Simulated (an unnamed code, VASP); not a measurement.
# CaPtCl: VASP beside the unnamed code

```xyz
6
Lattice="3.9749 0.0000 0.0000 0.0000 3.9749 0.0000 0.0000 0.0000 6.9597" Properties=species:S:1:pos:R:3 pbc="T T T"
Ca    0.9937    0.9937    1.3655
Ca    2.9812    2.9812    5.5942
Pt    0.9937    0.9937    4.4765
Pt    2.9812    2.9812    2.4832
Cl    2.9812    0.9937    0.0000
Cl    0.9937    2.9812    0.0000
```

Alike in both runs: task single point; functional PBE0; k mesh 3 × 3 × 2; no spin polarisation.

```csv
,VASP,unnamed code
version,VASP 6.6.1,unnamed code
potentials or method,"VASP PAW PBE potentials, release 64 (Ca_sv, Pt, Cl)",PAW plane waves
plane-wave cutoff (eV),400,420
occupations,"fermi-dirac, width 0.1 eV",fermi-dirac
valence electrons in the cell,54,70
```

VASP gave:

```
pressure (GPa)                                                : 24.3
traceless stress, the component that is largest in VASP (GPa) : -4.96
rms of the force components (eV/Å)                            : 1.739
```

**Question.** Estimate the unnamed code's values.

**Answer.** Pressure (GPa): 24.1; traceless stress, the component that is largest in VASP (GPa): -4.93; rms of the force components (eV/Å): 1.714.

Atom by atom the forces differ by 0.028 eV/Å (rms over components). VASP's potentials hold 54 valence electrons a cell and the unnamed code's 70, so a difference there can come from the potentials and not from the codes. The unnamed code's warnings: stress exchange threshold loose, stress scf threshold loose.

The k mesh is coarse, so the values compare programs but aren't converged. Spin-orbit coupling is off throughout.
